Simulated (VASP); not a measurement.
Input of a VASP 6.6.1 run:

POSCAR

```
Ga4Sb3N
1.0
   -2.8812024141      2.8812024141      5.5840184556
    2.8812024141     -2.8812024141      5.5840184556
    2.8812024141      2.8812024141     -5.5840184556
N Ga Sb
1 4 3
Direct
    0.0000000000      0.0000000000      0.0000000000
    0.6952288433      0.6952288433      0.6051290488
    0.9099002055      0.3047711567      0.0000000000
    0.0900997945      0.0900997945      0.3948709512
    0.3047711567      0.9099002055      0.0000000000
    0.2500000000      0.7500000000      0.5000000000
    0.5000000000      0.5000000000      0.0000000000
    0.7500000000      0.2500000000      0.5000000000
```

File INCAR.step1:

```
ALGO = Normal
EDIFF = 1E-4
ENCUT = 520
GGA = PE
ISMEAR = -1
LASPH = T
LCHARG = F
LREAL = F
LWAVE = T
NBANDS = 46
NELM = 100
PREC = Accurate
SIGMA = 0.02
```

INCAR.step2

```
ALGO = Normal
EDIFF = 1E-6
ENCUT = 520
ISIF = 2
ISMEAR = -1
ISTART = 1
LASPH = T
LCHARG = F
LMIXTAU = T
LREAL = F
LWAVE = F
METAGGA = R2SCAN
NBANDS = 46
NELM = 100
PREC = Accurate
SIGMA = 0.02
```

The input KPOINTS:

```
k-points
0
Gamma
  6 6 6
```

Potentials or basis: VASP PAW PBE potentials, release 64 (N, Ga_d, Sb).

Command:

```bash
$ cat potpaw_PBE.64/N/POTCAR potpaw_PBE.64/Ga_d/POTCAR potpaw_PBE.64/Sb/POTCAR > POTCAR
$ cp INCAR.step1 INCAR
$ mpirun -np 1 vasp_std > vasp.out
$ cp INCAR.step2 INCAR
$ mpirun -np 1 vasp_std > vasp.out
```

Question: What does it give for the largest force?

Answer: 0.034 eV/Å.

Question: What does it give for the pressure?

Answer: 0.2 GPa.

Forces on the atoms (eV/Å):
```
N    0.000  0.000  0.000
Ga  -0.019 -0.019 -0.021
Ga   0.019 -0.019  0.021
Ga   0.019  0.019 -0.021
Ga  -0.019  0.019  0.021
Sb   0.000  0.000  0.000
Sb   0.000  0.000  0.000
Sb   0.000  0.000  0.000
```

Caveat: the PAW data sets were made with another functional, which shifts forces and pressure a little.

Run time: the r2SCAN single point behind this (8 atoms in its input) took 14 min (wall time) on one MPI rank of Intel Xeon 6975P-C (Granite Rapids). The host was shared with other jobs.
